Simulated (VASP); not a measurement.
Wanted: the native input for a VASP 6.6.1 run.

```
Task                    : single point
Functional              : PBE
Potentials or basis     : VASP PAW PBE potentials, release 64 (B, N)
Cutoff                  : 520 eV
k mesh                  : 12 × 12 × 12
Occupations             : gaussian, width 0.02 eV
Spin                    : no spin polarisation
Dipole correction       : no
k mesh for the DOS      : 18 × 18 × 18
Occupations for the DOS : tetrahedron
Further INCAR settings  : ALGO = Normal; EDIFF = 1e-06; NBANDS = 11
```

BN:

```
CELL_PARAMETERS angstrom
0.00000 1.81233 1.81233
1.81233 0.00000 1.81233
1.81233 1.81233 0.00000
ATOMIC_POSITIONS crystal
B 0.00000 0.00000 0.00000
N 0.25000 0.25000 0.25000
```

One way to write it, as run:

POSCAR

```
BN
1.0
    0.0000000000      1.8123266323      1.8123266323
    1.8123266323      0.0000000000      1.8123266323
    1.8123266323      1.8123266323      0.0000000000
B N
1 1
Direct
    0.0000000000      0.0000000000      0.0000000000
    0.2500000000      0.2500000000      0.2500000000
```

INCAR.step1

```
SYSTEM = BN
ALGO     = Normal         ! electronic algorithm
EDIFF    = 1E-6           ! SCF threshold, eV
ENCUT    = 520            ! plane-wave cutoff, eV
GGA      = PE             ! functional
GGA_COMPAT= .FALSE.      
ISIF     = 2              ! what is computed and relaxed
ISMEAR   = 0              ! smearing method
LASPH    = .TRUE.         ! aspherical terms in the spheres
LCHARG   = .TRUE.         ! write CHGCAR
LORBIT   = 11             ! projections on sites
LREAL    = .FALSE.        ! projectors in reciprocal space
LWAVE    = .FALSE.        ! write WAVECAR
NBANDS   = 11             ! bands
NEDOS    = 2001           ! points of the DOS
NELM     = 120            ! most SCF steps
PREC     = Accurate       ! precision mode
SIGMA    = 0.02           ! smearing width, eV
```

KPOINTS.step1

```
k-points
0
G
  12 12 12
  0 0 0
```

INCAR.step2

```
SYSTEM = BN
ALGO     = Normal         ! electronic algorithm
EDIFF    = 1E-6           ! SCF threshold, eV
ENCUT    = 520            ! plane-wave cutoff, eV
GGA      = PE             ! functional
GGA_COMPAT= .FALSE.      
ICHARG   = 11             ! starting density
ISIF     = 2              ! what is computed and relaxed
ISMEAR   = -5             ! smearing method
LASPH    = .TRUE.         ! aspherical terms in the spheres
LCHARG   = .FALSE.        ! write CHGCAR
LORBIT   = 11             ! projections on sites
LREAL    = .FALSE.        ! projectors in reciprocal space
LWAVE    = .FALSE.        ! write WAVECAR
NBANDS   = 11             ! bands
NEDOS    = 1001           ! points of the DOS
NELM     = 120            ! most SCF steps
PREC     = Accurate       ! precision mode
SIGMA    = 0.02           ! smearing width, eV
```

KPOINTS.step2

```
k-points
0
G
  18 18 18
  0 0 0
```

Potentials or basis: VASP PAW PBE potentials, release 64 (B, N).

The run is started by

```console
$ cat potpaw_PBE.64/B/POTCAR potpaw_PBE.64/N/POTCAR > POTCAR
$ cp INCAR.step1 INCAR
$ cp KPOINTS.step1 KPOINTS
$ mpirun -np 1 vasp_std > vasp.out
$ cp INCAR.step2 INCAR
$ cp KPOINTS.step2 KPOINTS
$ mpirun -np 1 vasp_std > vasp.out
```

It gave:

```yaml
Valence_electrons_inside_the_program's_atomic_spheres: B 2.02; N 3.97
```

It took 11 s on 1 thread of Intel Xeon 8481C, on a shared host, peak memory 0.13 GiB.
